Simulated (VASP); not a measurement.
The system is Al4B3Sb.

```
Al B Sb
1.0
     3.54252    0.00000    0.00000
    -1.77126    3.06791    0.00000
     0.00000    0.00000   10.20454
Al B Sb
4 3 1
Direct
  0.00000 0.00000 0.11500
  0.00000 0.00000 0.62566
  0.00000 0.00000 0.37434
  0.00000 0.00000 0.88500
  0.66667 0.33333 0.50000
  0.33333 0.66667 0.24789
  0.33333 0.66667 0.75211
  0.66667 0.33333 0.00000
```

The cell was generated, and may not be a known phase.

```yaml
Program: VASP 6.6.1
Task: relaxation of cell and atoms
Functional: PBE
Potentials_or_basis: VASP PAW PBE potentials, release 64 (Al, B, Sb)
Cutoff: 500 eV
k_mesh: 5 × 5 × 2
Occupations: gaussian, width 0.2 eV
Spin: no spin polarisation
```

At the start: pressure 20.7 GPa; volume 13.86 Å³/atom.

How do energy, volume and symmetry change on relaxing?

Over 18 steps the energy falls by 779.7 meV/atom and the volume is 14.12 Å³/atom (+1.9 %); space group P-6m2 (No. 187, to 0.1 Å) before and after.

The path:
| step | energy change (eV) | largest force (eV/Å) | pressure (GPa) | volume (Å³) |
| --- | --- | --- | --- | --- |
| 1 | 0.0000 | 8.1764 | 20.71 | 110.90 |
| 2 | -2.9690 | 1.4085 | -9.57 | 142.22 |
| 3 | -3.1988 | 1.5963 | -5.59 | 133.18 |
| 4 | -4.0508 | 1.1397 | -2.82 | 125.69 |
| 5 | -4.6545 | 0.9251 | 2.57 | 116.99 |
| 6 | -3.8600 | 3.0137 | 25.68 | 100.08 |
| 7 | -4.7764 | 1.2867 | 5.89 | 113.31 |
| 8 | -5.4200 | 1.3609 | 2.37 | 115.13 |
| 9 | -5.7691 | 1.4689 | -0.04 | 116.64 |
| 10 | -5.6927 | 1.6788 | -1.17 | 118.46 |
| 11 | -5.8199 | 1.5624 | -1.06 | 117.60 |
| 12 | -5.8264 | 1.5459 | -0.88 | 117.39 |
| 13 | -6.0756 | 0.9167 | -2.09 | 116.78 |
| 14 | -6.1945 | 0.3212 | -2.76 | 116.08 |
| 15 | -6.1958 | 0.3807 | -2.78 | 115.99 |
| 16 | -6.2161 | 0.2404 | 2.27 | 110.76 |
| 17 | -6.2316 | 0.1959 | 0.15 | 112.78 |
| 18 | -6.2378 | 0.0775 | 0.13 | 112.99 |

Final structure:
```cif
data_structure
_symmetry_space_group_name_H-M 'P 1'
_symmetry_Int_Tables_number 1
_cell_length_a 3.1425
_cell_length_b 3.1425
_cell_length_c 13.2124
_cell_angle_alpha 90.000
_cell_angle_beta 90.000
_cell_angle_gamma 120.000
_cell_volume 112.99
loop_
_atom_site_label
_atom_site_type_symbol
_atom_site_fract_x
_atom_site_fract_y
_atom_site_fract_z
_atom_site_occupancy
Al1 Al 0.00000 0.00000 0.18798 1
Al2 Al 0.00000 0.00000 0.60778 1
Al3 Al 0.00000 0.00000 0.39222 1
Al4 Al 0.00000 0.00000 0.81202 1
B1 B 0.66667 0.33333 0.50000 1
B2 B 0.33333 0.66667 0.27981 1
B3 B 0.33333 0.66667 0.72019 1
Sb1 Sb 0.66667 0.33333 0.00000 1
```

Caveat: the k points lie up to 0.46 Å⁻¹ apart in the final cell, too coarse for converged energies and pressures of a metal; a cell axis changed by over 15 % at a fixed basis, so the end point is rough; the relaxation stopped at a loose force limit of 0.08 eV/Å, so its end isn't a converged minimum.

The PBE cell relaxation behind this (8 atoms in its input) took 6 min (wall time) on one MPI rank of Intel Xeon (Emerald Rapids). The command was `mpirun -np 1 vasp_std > vasp.out`. The host was shared with other jobs.
